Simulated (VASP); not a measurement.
# NaSnI3 in VASP: further runs, part 2 of 2

VASP 6.6.1.

### Step 3. Single point, HSE06 (uniaxial x strain -4.0%)

Contents of POSCAR:

```
NaSnI3
1.0
    5.9534775637      0.0000000000      0.0000000000
    0.0000000000      6.2015391289      0.0000000000
    0.0000000000      0.0000000000      6.2015391289
Na Sn I
1 1 3
Direct
    0.0000000000      0.0000000000      0.0000000000
    0.5000000000      0.5000000000      0.5000000000
    0.5000000000      0.5000000000      0.0000000000
    0.5000000000      0.0000000000      0.5000000000
    0.0000000000      0.5000000000      0.5000000000
```

Contents of INCAR.step1:

```
SYSTEM = NaSnI3
ALGO = Normal
EDIFF = 1E-5
ENCUT = 520
GGA = PE
ISIF = 2
ISMEAR = -1
LASPH = .True.
LCHARG = .False.
LREAL = .False.
LWAVE = .True.
NBANDS = 29
NELM = 80
PREC = Accurate
SIGMA = 0.02
```

Contents of INCAR.step2:

```
SYSTEM = NaSnI3
ALGO = Normal
EDIFF = 1E-6
ENCUT = 520
GGA = PE
HFSCREEN = 0.2079
ISIF = 2
ISMEAR = -1
ISTART = 1
LASPH = .True.
LCHARG = .False.
LHFCALC = .True.
LREAL = .False.
LWAVE = .False.
NBANDS = 29
NELM = 80
PREC = Accurate
PRECFOCK = Fast
SIGMA = 0.02
```

Contents of KPOINTS:

```
k-points
0
Gamma
  2 2 2
  0 0 0
```

Potentials or basis: VASP PAW PBE potentials, release 64 (Na_pv, Sn_d, I).

Run with:

```
$ cat potpaw_PBE.64/Na_pv/POTCAR potpaw_PBE.64/Sn_d/POTCAR potpaw_PBE.64/I/POTCAR > POTCAR
$ cp INCAR.step1 INCAR
$ mpirun -np 1 vasp_std > vasp.out
$ cp INCAR.step2 INCAR
$ mpirun -np 1 vasp_std > vasp.out
```

OUTCAR:

```text
SYSTEM = NaSnI3
   EDIFF = 1E-6
   ENCUT = 520
   GGA = PE
   HFSCREEN = 0.2079
   ISIF = 2
   ISMEAR = -1
   ISTART = 1
   LASPH = .True.
   LHFCALC = .True.
   LREAL = .False.
   NELM = 80
   PREC = Accurate
   PRECFOCK = Fast

 ion  position               nearest neighbor table
   1  0.000  0.000  0.000-
   2  0.500  0.500  0.500-   5 2.98   5 2.98   3 3.10   3 3.10   4 3.10   4 3.10
   3  0.500  0.500  0.000-   2 3.10   2 3.10
   4  0.500  0.000  0.500-   2 3.10   2 3.10
   5  0.000  0.500  0.500-   2 2.98   2 2.98

  LATTYP: Found a simple tetragonal cell.
 ALAT       =     6.2015391289
 C/A-ratio  =     0.9600000000

  Lattice vectors:

 A1 = (   0.0000000000,   6.2015391289,   0.0000000000)
 A2 = (   0.0000000000,   0.0000000000,   6.2015391289)
 A3 = (   5.9534775637,   0.0000000000,   0.0000000000)

Analysis of symmetry for initial positions (statically):
=====================================================================
 Subroutine PRICEL returns:
 Original cell was already a primitive cell.

 Routine SETGRP: Setting up the symmetry group for a
 simple tetragonal supercell.

 Subroutine GETGRP returns: Found 16 space group operations
 (whereof 16 operations were pure point group operations)
 out of a pool of 16 trial point group operations.

The static configuration has the point symmetry D_4h.

Analysis of symmetry for dynamics (positions and initial velocities):
=====================================================================
 Subroutine PRICEL returns:
 Original cell was already a primitive cell.

 Routine SETGRP: Setting up the symmetry group for a
 simple tetragonal supercell.

 Subroutine GETGRP returns: Found 16 space group operations
 (whereof 16 operations were pure point group operations)
 out of a pool of 16 trial point group operations.

The dynamic configuration has the point symmetry D_4h.

 Subroutine INISYM returns: Found 16 space group operations
 (whereof 16 operations are pure point group operations),
 and found     1 'primitive' translations

----------------------------------------------------------------------------------------

                                     Primitive cell

  volume of cell :     228.9653

  direct lattice vectors                    reciprocal lattice vectors
     5.953477564  0.000000000  0.000000000     0.167969055  0.000000000  0.000000000
     0.000000000  6.201539129  0.000000000     0.000000000  0.161250293  0.000000000
     0.000000000  0.000000000  6.201539129     0.000000000  0.000000000  0.161250293

  length of vectors
     5.953477564  6.201539129  6.201539129     0.167969055  0.161250293  0.161250293

  position of ions in fractional coordinates (direct lattice)
     0.000000000  0.000000000  0.000000000
     0.500000000  0.500000000  0.500000000
     0.500000000  0.500000000  0.000000000
     0.500000000  0.000000000  0.500000000
     0.000000000  0.500000000  0.500000000

  ion indices of the primitive-cell ions
   primitive index   ion index
                 1           1
[... 32 lines left out ...]
            Coordinates               Weight
  0.000000  0.000000  0.000000      1.000000
  0.500000  0.000000  0.000000      1.000000
  0.000000  0.500000  0.000000      2.000000
  0.500000  0.500000  0.000000      2.000000
  0.000000  0.500000  0.500000      1.000000
  0.500000  0.500000  0.500000      1.000000
   k-points           NKPTS =      6   k-points in BZ     NKDIM =      8   number of bands    NBANDS=     29
   number of dos      NEDOS =    301   number of ions     NIONS =      5
   total plane-waves  NPLWV = 110592
   dimension x,y,z NGX =    48 NGY =   48 NGZ =   48
   dimension x,y,z NGXF=    96 NGYF=   96 NGZF=   96
   ions per type =               1   1   3
   NGX,Y,Z   is equivalent  to a cutoff of  13.40, 12.87, 12.87 a.u.
   NGXF,Y,Z  is equivalent  to a cutoff of  26.81, 25.73, 25.73 a.u.
 SYSTEM =  NaSnI3
   PREC   = accura    normal or accurate (medium, high low for compatibility)
   ISTART =      1    job   : 0-new  1-cont  2-samecut
   ICHARG =      0    charge: 1-file 2-atom 10-const
   ISPIN  =      1    spin polarized calculation?
   LNONCOLLINEAR =      F non collinear calculations
   LSORBIT =      F    spin-orbit coupling
   LASPH  =      T    aspherical Exc in radial PAW
   ENCUT  =  520.0 eV  38.22 Ry    6.18 a.u.  11.07 11.53 11.53*2*pi/ulx,y,z
   NELM   =     80;   NELMIN=  2; NELMDL=  0     # of ELM steps
   EDIFF  = 0.1E-05   stopping-criterion for ELM
   LREAL  =      F    real-space projection
   EDIFFG = 0.1E-04   stopping-criterion for IOM
   NSW    =      0    number of steps for IOM
   IBRION =     -1    ionic relax: 0-MD 1-quasi-New 2-CG
   NFREE  =      0    steps in history (QN), initial steepest desc. (CG)
   ISIF   =      2    stress and relaxation
   ISYM   =      3    0-nonsym 1-usesym 2-fastsym
   POTIM  = 0.5000    time-step for ionic-motion
   TEBEG  =    0.0;   TEEND  =   0.0 temperature during run
   PSTRESS=    0.0 pullay stress
   NELECT =      42.0000    total number of electrons
   NUPDOWN=      -1.0000    fix difference up-down
   EMIN   =  10.00;   EMAX   =-10.00  energy-range for DOS
   EFERMI =   0.00;   METHOD = LEGACY
   ISMEAR =    -1;   SIGMA  =   0.02  broadening in eV -4-tet -1-fermi 0-gaus
   EFERMI_NEDOS =   21; number of points for ismear=-14 and -15
   IALGO  =     38    algorithm
   IMIX   =      1    mixing-type and parameters
     AMIX     =   0.40;   BMIX     =  1.00
     AMIX_MAG =   1.60;   BMIX_MAG =  1.00
  volume/ion in A,a.u.               =      45.79       309.03
  Fermi-wavevector in a.u.,A,eV,Ry     =   0.930182  1.757789 11.772290  0.865239
  Thomas-Fermi vector in A             =   2.056544
   LORBIT       =      0    0 simple, 1 ext, 2 COOP (PROOUT), +10 PAW based schemes
   GGA     = PE    functional components
   LHFCALC =     T    Hartree Fock is set to
   PRECFOCK=fast      Normal, Fast or Accurate (Low or Medium for compatibility)
   ENCUT4O =  -1.0   cutoff for four orbital integrals eV
   NKREDX  =     1    reduce k-point grid by
   NKREDY  =     1    reduce k-point grid by
   NKREDZ  =     1    reduce k-point grid by
   AEXX    =    0.2500 exact exchange contribution
   HFSCREEN=    0.2079 screening length (either q_TF or 0.3 A-1)
   HFSCREENC=   0.2079 screening length for correlation (either q_TF or 0.3 A-1)
   ENCUTFOCK=  -1.0 apply spherical cutoff to Coloumb kernel
   IVDW    =     0    specifies the selected vdW correction
   LEPSILON=     F    determine dielectric tensor
   LRPA    =     F    only Hartree local field effects (RPA)
 non-spin polarized calculation
  energy-cutoff  :      520.00
  volume of cell :      228.97
 maximum number of plane-waves:      6222
 NGX is ok and might be reduce to    48
  NGX = 24; NGY = 28; NGZ = 28

 number of electron      41.9999997 magnetization

 Free energy of the ion-electron system (eV)
  ---------------------------------------------------
  ext. energy  EPLUGINS =         0.00000000
  ---------------------------------------------------
  free energy    TOTEN  =       -14.46932325 eV

  energy without entropy =      -14.46931987  energy(sigma->0) =      -14.46932156

 E-fermi :   2.8843     XC(G=0):  -5.9732

 val. band max:        2.6750323796   @ k =   0.5000   0.5000   0.5000
 cond. band min:       3.1073714571   @ k =   0.5000   0.5000   0.5000
 fundamental gap:      0.4323390775
 Fermi energy:         2.8842704507

 k-point     1 :       0.0000    0.0000    0.0000
  band No.  band energies     occupation
      1     -26.7192      2.00000
      2     -26.7192      2.00000
      3     -26.7181      2.00000
      4     -22.1204      2.00000
      5     -22.1024      2.00000
      6     -22.0775      2.00000
[... 181 lines left out ...]
     28       8.3864      0.00000
     29       8.3864      0.00000

------------------------ aborting loop because EDIFF is reached ----------------------------------------

  FORCE on cell =-STRESS in cart. coord.  units (eV):
  Direction    XX          YY          ZZ          XY          YZ          ZX
  --------------------------------------------------------------------------------------
  -------------------------------------------------------------------------------------
  Total        5.5000722      2.3873447      2.3873447      0.0000000     -0.0000000      0.0000000
  in kB       38.4865758     16.7053665     16.7053665      0.0000000     -0.0000000      0.0000000
  external PRESSURE =      23.9657696 kB  Pullay stress =       0.0000000 kB

 VOLUME and BASIS-vectors are now :
 -----------------------------------------------------------------------------
  energy-cutoff  :      520.00
  volume of cell :      228.97
      direct lattice vectors                 reciprocal lattice vectors
     5.953477564  0.000000000  0.000000000     0.167969055  0.000000000  0.000000000
     0.000000000  6.201539129  0.000000000     0.000000000  0.161250293  0.000000000
     0.000000000  0.000000000  6.201539129     0.000000000  0.000000000  0.161250293

 POSITION                                       TOTAL-FORCE (eV/Angst)
 -----------------------------------------------------------------------------------
      0.00000      0.00000      0.00000         0.000000      0.000000      0.000000
      2.97674      3.10077      3.10077         0.000000      0.000000      0.000000
      2.97674      3.10077      0.00000         0.000000      0.000000      0.000000
      2.97674      0.00000      3.10077         0.000000      0.000000      0.000000
      0.00000      3.10077      3.10077         0.000000      0.000000      0.000000
 -----------------------------------------------------------------------------------
    total drift:                               -0.000001     -0.000002     -0.000002

  FREE ENERGIE OF THE ION-ELECTRON SYSTEM (eV)
  ---------------------------------------------------
  free  energy   TOTEN  =       -14.4693232521 eV

  energy  without entropy=      -14.4693198742  energy(sigma->0) =      -14.46932156
```

It took 3.1 min on 1 thread of Intel Xeon 6975P-C (Granite Rapids), shared host; peak memory 0.46 GiB.

Results:

| Item | Value |
| --- | --- |
| Free energy | -14.4693 eV |
| Pressure | 2.4 GPa |
| Band gap on the k mesh | 0.43 eV |

Caveat: the k points lie up to 0.53 Å⁻¹ apart; the cell differs from its parent crystal (uniaxial x strain -4.0%); the PAW data sets were made with another functional, which shifts forces and pressure a little; spin-orbit coupling is left out, which moves the levels of the heavy elements. A k mesh can miss the band edges.
